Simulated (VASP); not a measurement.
A run of VASP 6.6.1:

The input INCAR:

```
PREC     = Accurate       # precision mode
ENCUT    = 520            # plane-wave cutoff, eV
EDIFF    = 1E-6           # SCF threshold, eV
ISMEAR   = -1             # smearing method
SIGMA    = 0.1            # smearing width, eV
LREAL    = F              # projectors in reciprocal space
LASPH    = T              # aspherical terms in the spheres
NELM     = 60             # most SCF steps
ALGO     = Normal         # electronic algorithm
ISIF     = 2              # what is computed and relaxed
LWAVE    = F              # write WAVECAR
LCHARG   = F              # write CHGCAR
GGA      = B5             # functional
ALDAX    = 1.0          
AGGAX    = 1.0          
AGGAC    = 1.0          
ALDAC    = 0.0          
NBANDS   = 14             # bands
```

KPOINTS

```
Automatic mesh
0
Gamma
  7 7 4
```

The input POSCAR:

```
Re
1.0
    2.8150812200      0.0000000000      0.0000000000
   -1.4075406100      2.4379318503      0.0000000000
    0.0000000000      0.0000000000      4.5258909781
Re
2
Direct
    0.3333333333      0.6666666667      0.2500000000
    0.6666666667      0.3333333333      0.7500000000
```

Potentials or basis: VASP PAW PBE potentials, release 64 (Re).

Run with:

```bash
$ cat potpaw_PBE.64/Re/POTCAR > POTCAR
$ mpirun -np 1 vasp_std > vasp.out
```

Hardware: 1 thread of Intel(R) Xeon(R) Platinum 8488C (Sapphire Rapids), on a shared host.

Estimate the wall time of this run.

Wall time 13 s on 1 thread of Intel(R) Xeon(R) Platinum 8488C (Sapphire Rapids), with other jobs on the host, peak memory 0.15 GiB. Counts: scf iterations 13, k points 24.
